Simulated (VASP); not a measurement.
Set up this calculation in VASP 6.6.1, as the native input.

```yaml
Task: single point
Functional: PBE
Potentials_or_basis: VASP PAW PBE potentials, release 64 (Mg, B)
Cutoff: 600 eV
k_mesh: 12 × 12 × 9
Occupations: fermi-dirac, width 0.1 eV
Spin: no spin polarisation
Dipole_correction: no
Further_INCAR_settings: ALGO = Normal; EDIFF = 1e-06; NBANDS = 11
```

The structure of MgB2 lies in POSCAR:

```
MgB2
1.0
    3.0850000000      0.0000000000      0.0000000000
   -1.5425000000      2.6716880000      0.0000000000
    0.0000000000      0.0000000000      3.5230000000
Mg B
1 2
Direct
    0.0000000000      0.0000000000      0.0000000000
    0.3333333333      0.6666666667      0.5000000000
    0.6666666667      0.3333333333      0.5000000000
```

The input as run:

INCAR

```
PREC = Accurate ; ENCUT = 600
EDIFF = 1E-6 ; ISMEAR = -1
SIGMA = 0.1 ; LREAL = False
LASPH = True ; NELM = 120
ALGO = Normal ; ISIF = 2
LWAVE = False ; LCHARG = True
GGA = PE ; LELF = True
LVHAR = True ; NBANDS = 11
GGA_COMPAT = False
```

KPOINTS

```
regular mesh
0
Gamma
  12 12 9
```

Potentials or basis: VASP PAW PBE potentials, release 64 (Mg, B).

Command:

```sh
$ cat potpaw_PBE.64/Mg/POTCAR potpaw_PBE.64/B/POTCAR > POTCAR
$ mpirun -np 1 vasp_std > vasp.out
```

Results of the run:

```
Pressure               : -1.3 GPa
Band gap on the k mesh : zero (bands 4 and 5 overlap by 3.71 eV)
```

It took 32 s on 1 thread of Intel Xeon 8481C (shared host), peak memory 0.18 GiB.
